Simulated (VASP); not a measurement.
A run of VASP 6.6.1:

File INCAR:

```
ALGO = Normal
EDIFF = 1E-7
EDIFFG = -0.02
ENCUT = 500
GGA = PS
GGA_COMPAT = F
IBRION = 2
ISIF = 3
ISMEAR = -1
LASPH = T
LCHARG = F
LREAL = F
LWAVE = F
NELM = 120
NELMIN = 4
NSW = 60
PREC = Accurate
SIGMA = 0.05
```

Contents of KPOINTS:

```
k-points
0
Gamma
  4 4 4
```

Contents of POSCAR:

```
GaSb3
1.0
    0.0000000000      3.7305950000      3.7305950000
    3.7305950000      0.0000000000      3.7305950000
    3.7305950000      3.7305950000      0.0000000000
Ga Sb
1 3
Direct
    0.0000000000      0.0000000000      0.0000000000
    0.2500000000      0.2500000000      0.2500000000
    0.7500000000      0.7500000000      0.7500000000
    0.5000000000      0.5000000000      0.5000000000
```

Potentials or basis: VASP PAW PBE potentials, release 64 (Ga_d, Sb).

Launch:

```sh
$ cat potpaw_PBE.64/Ga_d/POTCAR potpaw_PBE.64/Sb/POTCAR > POTCAR
$ mpirun -np 1 vasp_std > vasp.out
```

Hardware: 1 thread of Intel(R) Xeon(R) Processor (Emerald Rapids), with other jobs on the host.

Task: How long does it take, and how much memory?

Result: It took 78 s on 1 thread of Intel(R) Xeon(R) Processor (Emerald Rapids), on a shared host, peak memory 0.25 GiB. Counts: scf iterations 32, k points 8, ion steps 3.
